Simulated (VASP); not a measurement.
# C (C2/m) in VASP: notebook

Aim: see how the results for C move with the level of theory and the settings. Levels: HSE06, PBE0. Tasks: single point.

Program: VASP 6.6.1. These are calculated values, not measurements. Logs are shortened: lines on timing, memory, paths and dates and some standing lists are left out, and cuts for length are marked.

### Step 1. The cell of the first run

Symmetry: C2/m, No. 12, monoclinic system. The conventional cell has a = 4.255 Å, b = 2.457 Å, c = 3.765 Å, α = 90.00°, β = 111.49°, γ = 90.00°. Within 1.9 Å of C (site symmetry m) lie 3 C at 1.42 Å.

### Step 2. Single point, HSE06

The input, POSCAR:

```
C
1.0
    2.1273203072     -1.2282824400      0.0000000000
    2.1273203072      1.2282824400      0.0000000000
   -1.3790696309      0.0000000000      3.5028300786
C
2
Direct
    0.1666444700      0.1666444700      0.9999069600
    0.8333555300      0.8333555300      0.0000930400
```

The input, INCAR.step1:

```
PREC = Accurate
ENCUT = 520
EDIFF = 1E-5
ISMEAR = -1
SIGMA = 0.05
LREAL = False
LASPH = True
NELM = 100
ALGO = Normal
ISIF = 2
LWAVE = True
LCHARG = False
GGA = PE
NBANDS = 11
```

The input, INCAR.step2:

```
PREC = Accurate
ENCUT = 520
EDIFF = 1E-6
ISMEAR = -1
SIGMA = 0.05
LREAL = False
LASPH = True
NELM = 100
ALGO = Normal
ISIF = 2
LWAVE = False
LCHARG = False
GGA = PE
LHFCALC = True
HFSCREEN = 0.2079
PRECFOCK = Normal
ISTART = 1
NBANDS = 11
```

The input, KPOINTS:

```
Automatic mesh
0
Gamma
  8 8 6
```

Potentials or basis: VASP PAW PBE potentials, release 64 (C).

Launch:

```console
> cat potpaw_PBE.64/C/POTCAR > POTCAR
> cp INCAR.step1 INCAR
> mpirun -np 1 vasp_std > vasp.out
> cp INCAR.step2 INCAR
> mpirun -np 1 vasp_std > vasp.out
```

OUTCAR:

```text
PREC = Accurate
   ENCUT = 520
   EDIFF = 1E-6
   ISMEAR = -1
   LREAL = False
   LASPH = True
   NELM = 100
   ISIF = 2
   GGA = PE
   LHFCALC = True
   HFSCREEN = 0.2079
   PRECFOCK = Normal
   ISTART = 1

 ion  position               nearest neighbor table
   1  0.167  0.167  1.000-   2 1.42   2 1.42   2 1.42
   2  0.833  0.833  0.000-   1 1.42   1 1.42   1 1.42

  LATTYP: Found a base centered monoclinic cell.
 ALAT       =     4.2546406144
 B/A-ratio  =     0.5773848141
 C/A-ratio  =     0.8848045598
 COS(beta)  =    -0.3663329314

  Lattice vectors:

 A1 = (   2.1273203072,  -1.2282824400,   0.0000000000)
 A2 = (   2.1273203072,   1.2282824400,   0.0000000000)
 A3 = (  -1.3790696309,   0.0000000000,   3.5028300786)

Analysis of symmetry for initial positions (statically):
=====================================================================
 Subroutine PRICEL returns:
 Original cell was already a primitive cell.

 Routine SETGRP: Setting up the symmetry group for a
 base centered monoclinic supercell.

 Subroutine GETGRP returns: Found  4 space group operations
 (whereof  4 operations were pure point group operations)
 out of a pool of  4 trial point group operations.

The static configuration has the point symmetry C_2h.

Analysis of symmetry for dynamics (positions and initial velocities):
=====================================================================
 Subroutine PRICEL returns:
 Original cell was already a primitive cell.

 Routine SETGRP: Setting up the symmetry group for a
 base centered monoclinic supercell.

 Subroutine GETGRP returns: Found  4 space group operations
 (whereof  4 operations were pure point group operations)
 out of a pool of  4 trial point group operations.

The dynamic configuration has the point symmetry C_2h.

 Subroutine INISYM returns: Found  4 space group operations
 (whereof  4 operations are pure point group operations),
 and found     1 'primitive' translations

----------------------------------------------------------------------------------------

                                     Primitive cell

  volume of cell :      18.3054

  direct lattice vectors                    reciprocal lattice vectors
     2.127320307 -1.228282440  0.000000000     0.235037478 -0.407072497  0.092534619
     2.127320307  1.228282440  0.000000000     0.235037478  0.407072497  0.092534619
    -1.379069631  0.000000000  3.502830079     0.000000000  0.000000000  0.285483446

  length of vectors
     2.456454649  2.456454649  3.764525416     0.479075453  0.479075453  0.285483446

  position of ions in fractional coordinates (direct lattice)
     0.166644470  0.166644470  0.999906960
     0.833355530  0.833355530  0.000093040

  ion indices of the primitive-cell ions
   primitive index   ion index
                 1           1
                 2           2

----------------------------------------------------------------------------------------

 KPOINTS: Automatic mesh

Automatic generation of k-mesh.
 Grid dimensions read from file:
 generate k-points for:    8    8    6

 Generating k-lattice:

  Cartesian coordinates                     Fractional coordinates (reciprocal lattice)
     0.029379685 -0.050884062  0.011566827     0.125000000 -0.000000000  0.000000000
     0.029379685  0.050884062  0.011566827    -0.000000000  0.125000000  0.000000000
     0.000000000  0.000000000  0.047580574     0.000000000  0.000000000  0.166666667

  Length of vectors
     0.059884432  0.059884432  0.047580574

  Shift w.r.t. Gamma in fractional coordinates (k-lattice)
     0.000000000  0.000000000  0.000000000

 Subroutine IBZKPT returns following result:
 ===========================================

 Found    114 irreducible k-points:

 Following reciprocal coordinates:
            Coordinates               Weight
  0.000000  0.000000  0.000000      1.000000
  0.125000 -0.000000 -0.000000      4.000000
  0.250000 -0.000000 -0.000000      4.000000
  0.375000  0.000000 -0.000000      4.000000
  0.500000 -0.000000 -0.000000      2.000000
  0.125000  0.125000 -0.000000      2.000000
[... 16 lines left out ...]
  0.125000 -0.000000  0.166667      4.000000
  0.250000 -0.000000  0.166667      4.000000
 [... further k-points ...]
   k-points           NKPTS =    114   k-points in BZ     NKDIM =    384   number of bands    NBANDS=     11
   number of dos      NEDOS =    301   number of ions     NIONS =      2
   total plane-waves  NPLWV =   9072
   dimension x,y,z NGX =    18 NGY =   18 NGZ =   28
   dimension x,y,z NGXF=    36 NGYF=   36 NGZF=   56
   ions per type =               2
   NGX,Y,Z   is equivalent  to a cutoff of  12.18, 12.18, 12.37 a.u.
   NGXF,Y,Z  is equivalent  to a cutoff of  24.36, 24.36, 24.73 a.u.
 SYSTEM =  unknown system
   PREC   = accura    normal or accurate (medium, high low for compatibility)
   ISTART =      1    job   : 0-new  1-cont  2-samecut
   ICHARG =      0    charge: 1-file 2-atom 10-const
   ISPIN  =      1    spin polarized calculation?
   LNONCOLLINEAR =      F non collinear calculations
   LSORBIT =      F    spin-orbit coupling
   LASPH  =      T    aspherical Exc in radial PAW
   ENCUT  =  520.0 eV  38.22 Ry    6.18 a.u.   4.57  4.57  7.00*2*pi/ulx,y,z
   NELM   =    100;   NELMIN=  2; NELMDL=  0     # of ELM steps
   EDIFF  = 0.1E-05   stopping-criterion for ELM
   LREAL  =      F    real-space projection
   EDIFFG = 0.1E-04   stopping-criterion for IOM
   NSW    =      0    number of steps for IOM
   IBRION =     -1    ionic relax: 0-MD 1-quasi-New 2-CG
   NFREE  =      0    steps in history (QN), initial steepest desc. (CG)
   ISIF   =      2    stress and relaxation
   ISYM   =      3    0-nonsym 1-usesym 2-fastsym
   POTIM  = 0.5000    time-step for ionic-motion
   TEBEG  =    0.0;   TEEND  =   0.0 temperature during run
   PSTRESS=    0.0 pullay stress
   NELECT =       8.0000    total number of electrons
   NUPDOWN=      -1.0000    fix difference up-down
   EMIN   =  10.00;   EMAX   =-10.00  energy-range for DOS
   EFERMI =   0.00;   METHOD = LEGACY
   ISMEAR =    -1;   SIGMA  =   0.05  broadening in eV -4-tet -1-fermi 0-gaus
   EFERMI_NEDOS =   21; number of points for ismear=-14 and -15
   IALGO  =     38    algorithm
   IMIX   =      1    mixing-type and parameters
     AMIX     =   0.40;   BMIX     =  1.00
     AMIX_MAG =   1.60;   BMIX_MAG =  1.00
  volume/ion in A,a.u.               =       9.15        61.77
  Fermi-wavevector in a.u.,A,eV,Ry     =   1.242352  2.347705 20.999765  1.543439
  Thomas-Fermi vector in A             =   2.376710
   LORBIT       =      0    0 simple, 1 ext, 2 COOP (PROOUT), +10 PAW based schemes
   GGA     = PE    functional components
   LHFCALC =     T    Hartree Fock is set to
   PRECFOCK=normal    Normal, Fast or Accurate (Low or Medium for compatibility)
   ENCUT4O =  -1.0   cutoff for four orbital integrals eV
   NKREDX  =     1    reduce k-point grid by
   NKREDY  =     1    reduce k-point grid by
   NKREDZ  =     1    reduce k-point grid by
   AEXX    =    0.2500 exact exchange contribution
   HFSCREEN=    0.2079 screening length (either q_TF or 0.3 A-1)
   HFSCREENC=   0.2079 screening length for correlation (either q_TF or 0.3 A-1)
   ENCUTFOCK=  -1.0 apply spherical cutoff to Coloumb kernel
   IVDW    =     0    specifies the selected vdW correction
   LEPSILON=     F    determine dielectric tensor
   LRPA    =     F    only Hartree local field effects (RPA)
 non-spin polarized calculation
  energy-cutoff  :      520.00
  volume of cell :       18.31
 maximum number of plane-waves:       506
  NGX = 14; NGY = 14; NGZ = 24

 number of electron       8.0000000 magnetization

 Free energy of the ion-electron system (eV)
  ---------------------------------------------------
  ext. energy  EPLUGINS =         0.00000000
  ---------------------------------------------------
  free energy    TOTEN  =       -21.16229519 eV

  energy without entropy =      -21.16229519  energy(sigma->0) =      -21.16229519

 E-fermi :   4.3762     XC(G=0):  -8.3189

 val. band max:        3.3872325196   @ k =  -0.2500   0.3750   0.1667
 cond. band min:       5.4254710989   @ k =  -0.3750   0.3750   0.5000
 fundamental gap:      2.0382385793
 Fermi energy:         4.3761526189

 k-point     1 :       0.0000    0.0000    0.0000
  band No.  band energies     occupation
      1     -17.9192      2.00000
      2      -3.6923      2.00000
      3       0.3473      2.00000
      4       0.3512      2.00000
      5       8.5786      0.00000
      6      13.6783      0.00000
      7      13.6809      0.00000
      8      17.4757      0.00000
      9      18.4616      0.00000
     10      28.1320      0.00000
     11      29.7523      0.00000

 k-point     2 :       0.1250   -0.0000   -0.0000
  band No.  band energies     occupation
      1     -17.5083      2.00000
      2      -3.2404      2.00000
      3      -1.1560      2.00000
      4      -0.4078      2.00000
      5       9.1275      0.00000
      6      13.7529      0.00000
      7      15.2974      0.00000
      8      16.0574      0.00000
      9      19.1934      0.00000
     10      27.9223      0.00000
     11      29.3886      0.00000

 k-point     3 :       0.2500   -0.0000   -0.0000
  band No.  band energies     occupation
      1     -16.2865      2.00000
      2      -4.4657      2.00000
      3      -1.9034      2.00000
      4      -1.8339      2.00000
      5      10.7470      0.00000
      6      12.7401      0.00000
      7      13.4505      0.00000
      8      19.1770      0.00000
      9      21.0217      0.00000
     10      24.7175      0.00000
     11      27.7599      0.00000

 k-point     4 :       0.3750    0.0000   -0.0000
  band No.  band energies     occupation
      1     -14.2987      2.00000
      2      -8.0948      2.00000
      3      -2.9376      2.00000
      4       0.1718      2.00000
      5       8.9645      0.00000
      6      12.8979      0.00000
      7      13.5164      0.00000
      8      20.2451      0.00000
      9      23.7450      0.00000
     10      23.9191      0.00000
     11      26.1148      0.00000

 k-point     5 :       0.5000   -0.0000   -0.0000
  band No.  band energies     occupation
      1     -12.1146      2.00000
      2     -10.8747      2.00000
      3      -3.3350      2.00000
      4       1.7596      2.00000
      5       6.7474      0.00000
      6      12.7673      0.00000
      7      16.6425      0.00000
      8      17.1113      0.00000
      9      23.4443      0.00000
     10      25.5614      0.00000
     11      26.3121      0.00000
[... 211 lines left out ...]
 k-point    21 :       0.5000    0.5000   -0.0000
  band No.  band energies     occupation
      1     -12.0343      2.00000
      2     -10.8137      2.00000
      3      -3.3753      2.00000
      4       1.1499      2.00000
      5       6.0962      0.00000
      6      12.4525      0.00000
      7      18.1233      0.00000
      8      19.4726      0.00000
      9      24.7678      0.00000
     10      26.3225      0.00000
     11      28.3511      0.00000

 k-point    22 :       0.0000    0.0000    0.1667
  band No.  band energies     occupation
      1     -17.8652      2.00000
      2      -4.1780      2.00000
      3       0.3445      2.00000
      4       0.3477      2.00000
      5       9.7589      0.00000
      6      13.6698      0.00000
      7      13.6702      0.00000
      8      17.5127      0.00000
      9      18.4258      0.00000
     10      27.9636      0.00000
     11      28.0434      0.00000

 k-point    23 :       0.1250   -0.0000    0.1667
  band No.  band energies     occupation
      1     -17.4337      2.00000
      2      -3.8942      2.00000
      3      -1.1724      2.00000
      4      -0.4065      2.00000
      5      10.7895      0.00000
      6      13.7518      0.00000
      7      15.2815      0.00000
      8      16.1709      0.00000
      9      19.1009      0.00000
     10      26.8517      0.00000
     11      29.1507      0.00000

 k-point    24 :       0.2500   -0.0000    0.1667
  band No.  band energies     occupation
      1     -16.2011      2.00000
      2      -4.4962      2.00000
      3      -2.6370      2.00000
      4      -1.8345      2.00000
      5      12.5449      0.00000
      6      13.1425      0.00000
      7      13.5287      0.00000
      8      19.1607      0.00000
      9      20.6785      0.00000
     10      25.1467      0.00000
     11      27.7754      0.00000

 [... further k-points ...]
[... 5 lines left out ...]
  --------------------------------------------------------------------------------------
  -------------------------------------------------------------------------------------
  Total       -0.3085572     -0.3117395      0.1769400      0.0000000      0.0000000     -0.0041451
  in kB      -27.0063638    -27.2848894     15.4866154      0.0000000      0.0000000     -0.3627987
  external PRESSURE =     -12.9348793 kB  Pullay stress =       0.0000000 kB

 VOLUME and BASIS-vectors are now :
 -----------------------------------------------------------------------------
  energy-cutoff  :      520.00
  volume of cell :       18.31
      direct lattice vectors                 reciprocal lattice vectors
     2.127320307 -1.228282440  0.000000000     0.235037478 -0.407072497  0.092534619
     2.127320307  1.228282440  0.000000000     0.235037478  0.407072497  0.092534619
    -1.379069631  0.000000000  3.502830079     0.000000000  0.000000000  0.285483446

 POSITION                                       TOTAL-FORCE (eV/Angst)
 -----------------------------------------------------------------------------------
     -0.66993      0.00000      3.50250        -0.005631      0.000000      0.006410
      3.54550      0.00000      0.00033         0.005631      0.000000     -0.006410
 -----------------------------------------------------------------------------------
    total drift:                               -0.000000     -0.000000     -0.000000

  FREE ENERGIE OF THE ION-ELECTRON SYSTEM (eV)
  ---------------------------------------------------
  free  energy   TOTEN  =       -21.1622951891 eV

  energy  without entropy=      -21.1622951890  energy(sigma->0) =      -21.16229519
```

Wall time 52 min (1 thread of Oxide Virtual Turin-like, shared host); peak memory 0.21 GiB.

Results:

```
Free energy   : -21.1623 eV
Pressure      : -1.3 GPa
Largest force : 0.009 eV/Å
```

Forces on the atoms (eV/Å):
```
C   -0.006  0.000  0.006
C    0.006  0.000 -0.006
```

Stress tensor (GPa, compression positive):
```
-2.70  0.00 -0.04
 0.00 -2.73  0.00
-0.04  0.00  1.55
```

Caveat: this functional lacks dispersion, which binds layers or chains, so the pressure and a relaxed spacing across them are unreliable; the PAW data sets were made with another functional, which shifts forces and pressure a little.

(Part 1 of 2 ends here.)
